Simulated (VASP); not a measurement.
# Pd (Fm-3m) in VASP: notebook

Aim: see how the results for Pd move with the level of theory and the settings. Levels: PBE, r2SCAN. Tasks: single point.

Everything below comes from runs of VASP 6.6.1. Logs are shortened: lines on timing, memory, paths and dates and some standing lists are left out, and cuts for length are marked.

### 1 The cell of the first run

It takes space group Fm-3m (No. 225, cubic). The conventional cell has a = 3.948 Å, b = 3.948 Å, c = 3.948 Å, α = 90.00°, β = 90.00°, γ = 90.00°. Within 3.7 Å of Pd (site symmetry m-3m) lie 12 Pd at 2.79 Å.

### 2 Single point, PBE (15.39 Å³/atom)

Contents of INCAR:

```
SYSTEM = Pd
PREC = Accurate
ENCUT = 500
EDIFF = 1E-6
ISMEAR = 0
SIGMA = 0.05
LREAL = .False.
LASPH = .True.
NELM = 120
ALGO = Normal
ISIF = 2
LWAVE = .False.
LCHARG = .False.
GGA = PE
NBANDS = 11
GGA_COMPAT = .False.
```

Contents of KPOINTS:

```
Automatic mesh
0
Gamma
  8 8 8
  0 0 0
```

Contents of POSCAR:

```
Pd
1.0
    0.0000000000      1.9741518838      1.9741518838
    1.9741518838      0.0000000000      1.9741518838
    1.9741518838      1.9741518838      0.0000000000
Pd
1
Direct
    0.0000000000      0.0000000000      0.0000000000
```

Potentials or basis: VASP PAW PBE potentials, release 64 (Pd).

Run with:

```bash
$ cat potpaw_PBE.64/Pd/POTCAR > POTCAR
$ mpirun -np 1 vasp_std > vasp.out
```

OUTCAR:

```text
SYSTEM = Pd
   PREC = Accurate
   ENCUT = 500
   EDIFF = 1E-6
   ISMEAR = 0
   LREAL = .False.
   LASPH = .True.
   NELM = 120
   ISIF = 2
   GGA = PE

 ion  position               nearest neighbor table
   1  0.000  0.000  0.000-

  LATTYP: Found a face centered cubic cell.
 ALAT       =     3.9483037676

  Lattice vectors:

 A1 = (   0.0000000000,   1.9741518838,   1.9741518838)
 A2 = (   1.9741518838,   0.0000000000,   1.9741518838)
 A3 = (   1.9741518838,   1.9741518838,   0.0000000000)

Analysis of symmetry for initial positions (statically):
=====================================================================
 Subroutine PRICEL returns:
 Original cell was already a primitive cell.

 Routine SETGRP: Setting up the symmetry group for a
 face centered cubic supercell.

 Subroutine GETGRP returns: Found 48 space group operations
 (whereof 48 operations were pure point group operations)
 out of a pool of 48 trial point group operations.

The static configuration has the point symmetry O_h .

Analysis of symmetry for dynamics (positions and initial velocities):
=====================================================================
 Subroutine PRICEL returns:
 Original cell was already a primitive cell.

 Routine SETGRP: Setting up the symmetry group for a
 face centered cubic supercell.

 Subroutine GETGRP returns: Found 48 space group operations
 (whereof 48 operations were pure point group operations)
 out of a pool of 48 trial point group operations.

The dynamic configuration has the point symmetry O_h .

 Subroutine INISYM returns: Found 48 space group operations
 (whereof 48 operations are pure point group operations),
 and found     1 'primitive' translations

----------------------------------------------------------------------------------------

                                     Primitive cell

  volume of cell :      15.3876

  direct lattice vectors                    reciprocal lattice vectors
     0.000000000  1.974151884  1.974151884    -0.253273319  0.253273319  0.253273319
     1.974151884  0.000000000  1.974151884     0.253273319 -0.253273319  0.253273319
     1.974151884  1.974151884  0.000000000     0.253273319  0.253273319 -0.253273319

  length of vectors
     2.791872368  2.791872368  2.791872368     0.438682257  0.438682257  0.438682257

  position of ions in fractional coordinates (direct lattice)
     0.000000000  0.000000000  0.000000000

  ion indices of the primitive-cell ions
   primitive index   ion index
                 1           1

----------------------------------------------------------------------------------------

 KPOINTS: Automatic mesh

Automatic generation of k-mesh.
 Grid dimensions read from file:
 generate k-points for:    8    8    8

 Generating k-lattice:

  Cartesian coordinates                     Fractional coordinates (reciprocal lattice)
    -0.031659165  0.031659165  0.031659165     0.125000000  0.000000000  0.000000000
     0.031659165 -0.031659165  0.031659165     0.000000000  0.125000000  0.000000000
     0.031659165  0.031659165 -0.031659165     0.000000000  0.000000000  0.125000000

  Length of vectors
     0.054835282  0.054835282  0.054835282

  Shift w.r.t. Gamma in fractional coordinates (k-lattice)
     0.000000000  0.000000000  0.000000000

 Subroutine IBZKPT returns following result:
 ===========================================

 Found     29 irreducible k-points:

 Following reciprocal coordinates:
            Coordinates               Weight
  0.000000  0.000000  0.000000      1.000000
  0.125000  0.000000  0.000000      8.000000
  0.250000  0.000000  0.000000      8.000000
  0.375000  0.000000  0.000000      8.000000
  0.500000  0.000000  0.000000      4.000000
  0.125000  0.125000  0.000000      6.000000
[... 16 lines left out ...]
  0.500000  0.250000  0.125000     48.000000
 -0.375000  0.250000  0.125000     24.000000
 [... further k-points ...]
   k-points           NKPTS =     29   k-points in BZ     NKDIM =     29   number of bands    NBANDS=     11
   number of dos      NEDOS =    301   number of ions     NIONS =      1
   total plane-waves  NPLWV =   8000
   dimension x,y,z NGX =    20 NGY =   20 NGZ =   20
   dimension x,y,z NGXF=    40 NGYF=   40 NGZF=   40
   ions per type =               1
   NGX,Y,Z   is equivalent  to a cutoff of  11.91, 11.91, 11.91 a.u.
   NGXF,Y,Z  is equivalent  to a cutoff of  23.82, 23.82, 23.82 a.u.
 SYSTEM =  Pd
   PREC   = accura    normal or accurate (medium, high low for compatibility)
   ISTART =      0    job   : 0-new  1-cont  2-samecut
   ICHARG =      2    charge: 1-file 2-atom 10-const
   ISPIN  =      1    spin polarized calculation?
   LNONCOLLINEAR =      F non collinear calculations
   LSORBIT =      F    spin-orbit coupling
   LASPH  =      T    aspherical Exc in radial PAW
   ENCUT  =  500.0 eV  36.75 Ry    6.06 a.u.   5.09  5.09  5.09*2*pi/ulx,y,z
   NELM   =    120;   NELMIN=  2; NELMDL= -5     # of ELM steps
   EDIFF  = 0.1E-05   stopping-criterion for ELM
   LREAL  =      F    real-space projection
   EDIFFG = 0.1E-04   stopping-criterion for IOM
   NSW    =      0    number of steps for IOM
   IBRION =     -1    ionic relax: 0-MD 1-quasi-New 2-CG
   NFREE  =      0    steps in history (QN), initial steepest desc. (CG)
   ISIF   =      2    stress and relaxation
   ISYM   =      2    0-nonsym 1-usesym 2-fastsym
   POTIM  = 0.5000    time-step for ionic-motion
   TEBEG  =    0.0;   TEEND  =   0.0 temperature during run
   PSTRESS=    0.0 pullay stress
   NELECT =      10.0000    total number of electrons
   NUPDOWN=      -1.0000    fix difference up-down
   EMIN   =  10.00;   EMAX   =-10.00  energy-range for DOS
   EFERMI =   0.00;   METHOD = LEGACY
   ISMEAR =     0;   SIGMA  =   0.05  broadening in eV -4-tet -1-fermi 0-gaus
   EFERMI_NEDOS =   21; number of points for ismear=-14 and -15
   IALGO  =     38    algorithm
   IMIX   =      4    mixing-type and parameters
     AMIX     =   0.40;   BMIX     =  1.00
     AMIX_MAG =   1.60;   BMIX_MAG =  1.00
  volume/ion in A,a.u.               =      15.39       103.84
  Fermi-wavevector in a.u.,A,eV,Ry     =   1.418026  2.679681 27.358574  2.010798
  Thomas-Fermi vector in A             =   2.539195
   LORBIT       =      0    0 simple, 1 ext, 2 COOP (PROOUT), +10 PAW based schemes
   GGA     = PE    functional components
   LHFCALC =     F    Hartree Fock is set to
   AEXX    =    0.0000 exact exchange contribution
   IVDW    =     0    specifies the selected vdW correction
   LEPSILON=     F    determine dielectric tensor
   LRPA    =     F    only Hartree local field effects (RPA)
 non-spin polarized calculation
 Gauss-broadening in eV      SIGMA  =   0.05
  energy-cutoff  :      500.00
  volume of cell :       15.39
 maximum number of plane-waves:       399
   NGX = 11   NGY = 11   NGZ = 11

 number of electron      10.0000000 magnetization

 number of electron       9.9999995 magnetization

 Free energy of the ion-electron system (eV)
  ---------------------------------------------------
  ext. energy  EPLUGINS =         0.00000000
  ---------------------------------------------------
  free energy    TOTEN  =        -5.19944711 eV

  energy without entropy =       -5.19585430  energy(sigma->0) =       -5.19765071

 E-fermi :   9.1717     XC(G=0): -12.9153

 val. band max:        9.1399921582   @ k =  -0.3750   0.3750   0.1250
 cond. band min:       9.1804183811   @ k =   0.5000   0.2500   0.0000
 fundamental gap:      0.0404262229
 Fermi energy:         9.1716923582

 k-point     1 :       0.0000    0.0000    0.0000
  band No.  band energies     occupation
      1       2.2695      2.00000
      2       6.4695      2.00000
      3       6.4695      2.00000
      4       6.4695      2.00000
      5       7.9695      2.00000
      6       7.9695      2.00000
      7      26.2514      0.00000
      8      30.7814      0.00000
      9      30.7814      0.00000
     10      30.7814      0.00000
     11      35.4825      0.00000

 k-point     2 :       0.1250    0.0000    0.0000
  band No.  band energies     occupation
      1       2.7983      2.00000
      2       6.3126      2.00000
      3       6.6313      2.00000
      4       6.6313      2.00000
      5       7.9088      2.00000
      6       7.9088      2.00000
      7      26.5828      0.00000
      8      28.1247      0.00000
      9      31.3324      0.00000
     10      31.3324      0.00000
     11      35.6779      0.00000

 k-point     3 :       0.2500    0.0000    0.0000
  band No.  band energies     occupation
      1       3.9216      2.00000
      2       6.4353      2.00000
      3       6.7430      2.00000
      4       6.7430      2.00000
      5       8.1152      2.00000
      6       8.1152      2.00000
      7      23.2685      0.00000
      8      27.2043      0.00000
      9      32.1710      0.00000
     10      32.1710      0.00000
     11      34.4986      0.00000

 k-point     4 :       0.3750    0.0000    0.0000
  band No.  band energies     occupation
      1       4.2081      2.00000
      2       6.5393      2.00000
      3       6.5393      2.00000
      4       8.3338      2.00000
      5       8.7571      2.00000
      6       8.7571      2.00000
      7      18.7550      0.00000
      8      26.1170      0.00000
      9      30.7347      0.00000
     10      30.7347      0.00000
     11      35.2573      0.00000
[... 239 lines left out ...]
 k-point    22 :       0.3750    0.2500    0.1250
  band No.  band energies     occupation
      1       4.8891      2.00000
      2       5.5189      2.00000
      3       6.5118      2.00000
      4       7.6724      2.00000
      5       7.8456      2.00000
      6       9.3893      0.00000
      7      23.8275      0.00000
      8      24.5505      0.00000
      9      28.0723      0.00000
     10      30.7744      0.00000
     11      34.1483      0.00000

 k-point    23 :       0.5000    0.2500    0.1250
  band No.  band energies     occupation
      1       5.0799      2.00000
      2       5.9137      2.00000
      3       6.2913      2.00000
      4       7.4991      2.00000
      5       8.6340      2.00000
      6      11.4971      0.00000
      7      19.4825      0.00000
      8      23.8691      0.00000
      9      26.0660      0.00000
     10      30.8020      0.00000
     11      34.4464      0.00000

 k-point    24 :      -0.3750    0.2500    0.1250
  band No.  band energies     occupation
      1       5.0251      2.00000
      2       5.7316      2.00000
      3       6.8445      2.00000
      4       7.2812      2.00000
      5       8.9734      2.00000
      6      13.8381      0.00000
      7      16.1942      0.00000
      8      24.4468      0.00000
      9      24.6495      0.00000
     10      29.9391      0.00000
     11      35.3961      0.00000

 [... further k-points ...]
[... 5 lines left out ...]
  --------------------------------------------------------------------------------------
  -------------------------------------------------------------------------------------
  Total       -0.0224068     -0.0224068     -0.0224068      0.0000000      0.0000000      0.0000000
  in kB       -2.3330197     -2.3330197     -2.3330197      0.0000000      0.0000000      0.0000000
  external PRESSURE =      -2.3330197 kB  Pullay stress =       0.0000000 kB

 VOLUME and BASIS-vectors are now :
 -----------------------------------------------------------------------------
  energy-cutoff  :      500.00
  volume of cell :       15.39
      direct lattice vectors                 reciprocal lattice vectors
     0.000000000  1.974151884  1.974151884    -0.253273319  0.253273319  0.253273319
     1.974151884  0.000000000  1.974151884     0.253273319 -0.253273319  0.253273319
     1.974151884  1.974151884  0.000000000     0.253273319  0.253273319 -0.253273319

 POSITION                                       TOTAL-FORCE (eV/Angst)
 -----------------------------------------------------------------------------------
      0.00000      0.00000      0.00000        -0.000000     -0.000000      0.000000
 -----------------------------------------------------------------------------------
    total drift:                                0.000000      0.000000      0.000000

  FREE ENERGIE OF THE ION-ELECTRON SYSTEM (eV)
  ---------------------------------------------------
  free  energy   TOTEN  =        -5.1994471140 eV

  energy  without entropy=       -5.1958543030  energy(sigma->0) =       -5.19765071
```

Run time: 6.5 s. Hardware: 1 thread of Intel Xeon 8481C, shared host; peak memory 0.12 GiB.

What came out:

| Quantity | Value |
| --- | --- |
| Free energy | -5.1994 eV |
| Pressure | -0.2 GPa |
| Band gap on the k mesh | zero (bands 5 and 6 overlap by 1.49 eV) |

Levels at points of the mesh, in eV from the Fermi level:
```
           k point  band 2  band 3  band 4  band 5  band 6  band 7  band 8  band 9
(0.00, 0.00, 0.00)   -2.70   -2.70   -2.70   -1.20   -1.20   17.08   21.61   21.61
(0.50, 0.00, 0.00)   -2.75   -2.75   -0.07   -0.07    1.02    6.93   16.42   20.61
(0.50, 0.50, 0.00)   -4.83   -0.11    0.22    0.22    3.27   10.27   12.90   12.90
```

### 3 Single point, r2SCAN (14.84 Å³/atom)

This run uses another cell than the first one, of 14.84 Å³/atom.

Contents of POSCAR:

```
Pd
1.0
    0.0000000000      1.9502496264      1.9502496264
    1.9502496264      0.0000000000      1.9502496264
    1.9502496264      1.9502496264      0.0000000000
Pd
1
Direct
    0.0000000000      0.0000000000      0.0000000000
```

Contents of INCAR.step1:

```
SYSTEM = Pd
ALGO = Normal
EDIFF = 1E-5
ENCUT = 550
GGA = PE
GGA_COMPAT = .False.
ISMEAR = 0
LASPH = .True.
LCHARG = .False.
LREAL = .False.
LWAVE = .True.
NBANDS = 11
NELM = 120
PREC = Accurate
SIGMA = 0.05
```

Contents of INCAR.step2:

```
SYSTEM = Pd
ALGO = Normal
EDIFF = 1E-6
ENCUT = 550
GGA_COMPAT = .False.
ISIF = 2
ISMEAR = 0
ISTART = 1
LASPH = .True.
LCHARG = .False.
LMIXTAU = .True.
LREAL = .False.
LWAVE = .False.
METAGGA = R2SCAN
NBANDS = 11
NELM = 120
PREC = Accurate
SIGMA = 0.05
```

Contents of KPOINTS:

```
k-points
0
Gamma
  18 18 18
  0 0 0
```

Potentials or basis: VASP PAW PBE potentials, release 64 (Pd).

Run with:

```bash
$ cat potpaw_PBE.64/Pd/POTCAR > POTCAR
$ cp INCAR.step1 INCAR
$ mpirun -np 1 vasp_std > vasp.out
$ cp INCAR.step2 INCAR
$ mpirun -np 1 vasp_std > vasp.out
```

Wall time 91 s (1 thread of Intel Xeon 8481C, shared host); peak memory 0.17 GiB.

It converged, with:

- Free energy: -22.9497 eV
- Pressure: 1.6 GPa
- Band gap on the k mesh: zero (bands 5 and 6 overlap by 1.66 eV)

Levels at points of the mesh, in eV from the Fermi level:
| k point | band 2 | band 3 | band 4 | band 5 | band 6 | band 7 | band 8 | band 9 |
| --- | --- | --- | --- | --- | --- | --- | --- | --- |
| (0.00, 0.00, 0.00) | -2.89 | -2.89 | -2.89 | -1.29 | -1.29 | 18.02 | 22.48 | 22.98 |
| (0.50, 0.00, 0.00) | -2.96 | -2.96 | -0.03 | -0.03 | 1.30 | 7.67 | 17.42 | 22.08 |
| (0.50, 0.50, 0.00) | -5.21 | -0.09 | 0.31 | 0.31 | 3.66 | 11.25 | 13.90 | 13.90 |

Caveat: the PAW data sets were made with another functional, which shifts forces and pressure a little.

The gap in the log of VASP goes by the Fermi energy; the results here count the filled bands.